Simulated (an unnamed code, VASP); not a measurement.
**Co in VASP and in the unnamed code**

```
CELL_PARAMETERS angstrom
2.40378 0.00000 0.00000
-1.20189 2.08173 0.00000
0.00000 0.00000 3.91673
ATOMIC_POSITIONS crystal
Co 0.33333 0.66667 0.25000
Co 0.66667 0.33333 0.75000
```

Alike in both runs: task single point; functional r2SCAN; k mesh 24 × 24 × 13; occupations fermi-dirac, width 0.05 eV; collinear spin.

```csv
,VASP,unnamed code
version,VASP 6.6.1,unnamed code
potentials or method,"VASP PAW PBE potentials, release 64 (Co)","plane waves (500 eV) with PAW, scalar-relativistic"
plane-wave cutoff (eV),520,500
valence electrons in the cell,18,34
```

|  | VASP | unnamed code | unnamed code less VASP |
| --- | --- | --- | --- |
| pressure (GPa) | 22.0 | 22.1 | +0.12 |
| traceless stress, the component that is largest in VASP (GPa) | -1.13 | -1.06 | +0.069 |
| net moment per atom (μB) | 1.67 | 1.68 | +0.004 |
| size of the moment on the site where the two differ most (μB) | 1.71 | 1.80 | +0.093 |

VASP's potentials were made for PBE, not for r2SCAN. Site moments also hang on the region over which each program counts them. VASP's potentials hold 18 valence electrons a cell and the unnamed code's 34, so a difference there can come from the potentials and not from the codes. The unnamed code's warnings: stability check not made.
